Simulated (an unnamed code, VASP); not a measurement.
## ZrO2 in VASP and in the unnamed code

```
CELL_PARAMETERS angstrom
3.48822 0.00000 0.00000
0.00000 3.48822 0.00000
0.00000 0.00000 5.17700
ATOMIC_POSITIONS crystal
Zr 0.00000 0.00000 0.00000
Zr 0.50000 0.50000 0.50000
O 0.00000 0.50000 0.20300
O 0.00000 0.50000 0.70300
O 0.50000 0.00000 0.29700
O 0.50000 0.00000 0.79700
```

Change from the starting cell: equal xx and yy strain of -3 %.

Alike in both runs: task single point; functional PBEsol; k mesh 6 × 6 × 4; occupations fermi-dirac, width 0.01 eV; no spin polarisation.

|  | VASP | unnamed code |
| --- | --- | --- |
| version | VASP 6.6.1 | unnamed code |
| potentials or method | VASP PAW PBE potentials, release 64 (Zr_sv, O), cutoff 600 eV | all-electron LAPW, scalar-relativistic |

```tsv
	VASP	unnamed code	unnamed code less VASP
gap on the k mesh at the Fermi level (eV)	4.21	4.22	+0.004
pressure (GPa)	15.6	15.1	-0.49
traceless stress, the component that is largest in VASP (GPa)	-8.06	-7.94	+0.124
rms of the force components (eV/Å)	0.093	0.075	-0.0174
```

VASP's potentials were made for PBE, not for PBEsol. Atom by atom the forces differ by 0.017 eV/Å (rms over components). The unnamed code ran all-electron here, and VASP with PAW potentials.

Time and hardware:

- unnamed code: 17 s of wall time on 2 threads of an Intel Xeon 6975P-C (Granite Rapids), started by `dft run input.yaml --threads 2 --pin off --max-ram 8192MiB --backend cpu --events-out ev --progress --plain --runs-dir out`.

Each run was timed once on a host shared with other jobs, which can slow it. A run may also have computed things that aren't shown. The unnamed code was a development build. These times show the scale of the cost.
